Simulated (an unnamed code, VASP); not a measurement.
Two plane-wave programs on Al3GaN4

POSCAR

```
Al3GaN4
1.0
    4.4012372935      0.0000000000      0.0000000000
    0.0000000000      4.4012372935      0.0000000000
    0.0000000000      0.0000000000      4.4012372935
Al Ga N
3 1 4
Direct
    0.5000000000      0.5000000000      0.0000000000
    0.5000000000      0.0000000000      0.5000000000
    0.0000000000      0.5000000000      0.5000000000
   -0.0321321817     -0.0321321817      0.0000000000
    0.7444581597      0.7444581597      0.2555418403
    0.7444581597      0.2555418403      0.7444581597
    0.2555418403      0.7444581597      0.7444581597
    0.2555418403      0.2555418403      0.2555418403
```

The input INCAR.step1:

```
SYSTEM = Al3GaN4
ALGO = Normal
EDIFF = 1E-4
ENCUT = 520
GGA = PE
ISMEAR = 0
LASPH = .True.
LCHARG = .False.
LREAL = .False.
LWAVE = .True.
NBANDS = 31
NELM = 60
PREC = Accurate
SIGMA = 0.05
```

INCAR.step2

```
SYSTEM = Al3GaN4
ALGO = Normal
EDIFF = 1E-7
ENCUT = 520
ISIF = 2
ISMEAR = 0
ISTART = 1
LASPH = .True.
LCHARG = .True.
LELF = .True.
LMIXTAU = .True.
LREAL = .False.
LVHAR = .True.
LWAVE = .False.
METAGGA = R2SCAN
NBANDS = 31
NELM = 60
PREC = Accurate
SIGMA = 0.05
```

The input KPOINTS:

```
k-points
0
Gamma
  6 6 6
  0 0 0
```

Input for the unnamed code:

```yaml
crystal:
  lattice:
    - [4.4012372935, 0.0, 0.0]
    - [0.0, 4.4012372935, 0.0]
    - [0.0, 0.0, 4.4012372935]
  atoms:
    - { symbol: Al, position: [0.5, 0.5, 0.0] }
    - { symbol: Al, position: [0.5, 0.0, 0.5] }
    - { symbol: Al, position: [0.0, 0.5, 0.5] }
    - { symbol: Ga, position: [-0.0321321817, -0.0321321817, 0.0] }
    - { symbol: "N", position: [0.7444581597, 0.7444581597, 0.2555418403] }
    - { symbol: "N", position: [0.7444581597, 0.2555418403, 0.7444581597] }
    - { symbol: "N", position: [0.2555418403, 0.7444581597, 0.7444581597] }
    - { symbol: "N", position: [0.2555418403, 0.2555418403, 0.2555418403] }
basis:
  ecutwfc: 500
kpoints:
  mp_grid: { grid: [6, 6, 6] }
hamiltonian:
  xc: r2scan
scf:
  occupations: { method: gaussian, width: 0.05 }
output:
  forces: true
  stress: true
  eigenvalues: true
```

Alike in both runs: task single point; functional r2SCAN; k mesh 6 × 6 × 6; occupations gaussian, width 0.05 eV; no spin polarisation.

```csv
,VASP,unnamed code
version,VASP 6.6.1,unnamed code
potentials or method,"VASP PAW PBE potentials, release 64 (Al, Ga_d, N)","scalar-relativistic, plane waves, PAW"
plane-wave cutoff (eV),520,500
valence electrons in the cell,42,42
```

VASP gave:

```
gap on the k mesh at the Fermi level (eV)                     : 3.08
least direct gap on the mesh (eV)                             : 3.08
pressure (GPa)                                                : 1.3
traceless stress, the component that is largest in VASP (GPa) : -2.79
rms of the force components (eV/Å)                            : 1.033
```

Problem. Estimate the unnamed code's values.

Solution. gap on the k mesh at the Fermi level (eV): 3.09; least direct gap on the mesh (eV): 3.09; pressure (GPa): 1.4; traceless stress, the component that is largest in VASP (GPa): -2.68; rms of the force components (eV/Å): 1.012.

VASP's potentials were made for PBE, not for r2SCAN. Atom by atom the forces differ by 0.036 eV/Å (rms over components).

Cost of the runs:

- unnamed code: 21 s of wall time on 2 threads of an Intel Xeon Platinum 8259CL (Skylake/Cascade Lake), started by `dft run input.yaml --threads 2 --pin off --max-ram 5120MiB --backend cpu --events-out ev --progress --plain --runs-dir out`.

Each time is that of a single run on a host shared with other jobs, which can slow it. A time includes anything else that the run computed. The unnamed code was a development build.
